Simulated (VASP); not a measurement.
Wanted: the native input for a VASP 6.6.1 run.

```yaml
Task: single point
Functional: LDA
Potentials_or_basis: VASP PAW LDA potentials, release 64 (In_d, Se)
Cutoff: 520 eV
k_mesh: 7 × 7 × 6
Occupations: fermi-dirac, width 0.05 eV
Spin: no spin polarisation
Dipole_correction: no
Further_INCAR_settings: ALGO = Normal; EDIFF = 1e-07; NBANDS = 27
```

The structure of InSe lies in POSCAR:

```
InSe
1.0
    5.8649793859     -2.0682562983      0.0000000000
    5.8649793859      2.0682562983      0.0000000000
   -1.7346454858      0.0000000000      4.8029471088
In Se
2 2
Direct
    0.8882032500      0.8882032500      0.0468413600
    0.1117967500      0.1117967500      0.9531586400
    0.6609275900      0.6609275900      0.6689556200
    0.3390724100      0.3390724100      0.3310443800
```

The input as run:

INCAR

```
SYSTEM = InSe
PREC = Accurate ; ENCUT = 520
EDIFF = 1E-7 ; ISMEAR = -1
SIGMA = 0.05 ; LREAL = .FALSE.
LASPH = .TRUE. ; NELM = 100
ALGO = Normal ; ISIF = 2
LWAVE = .FALSE. ; LCHARG = .TRUE.
LELF = .TRUE. ; LVHAR = .TRUE.
NBANDS = 27
```

KPOINTS

```
regular mesh
0
G
  7 7 6
  0 0 0
```

Potentials or basis: VASP PAW LDA potentials, release 64 (In_d, Se).

Run with:

```sh
$ cat potpaw_LDA.64/In_d/POTCAR potpaw_LDA.64/Se/POTCAR > POTCAR
$ mpirun -np 1 vasp_std > vasp.out
```

It gave:

```
Pressure               : -3.5 GPa
Largest force          : 0.210 eV/Å
Band gap on the k mesh : 0.97 eV (least direct gap 1.02 eV)
```

Caveat: the cell stands under tension; spin-orbit coupling is left out, which moves the levels of the heavy elements.

It took 4.2 min on 1 thread of AMD EPYC 9R45 96-Core Processor (Zen 5) (shared host), peak memory 0.36 GiB.
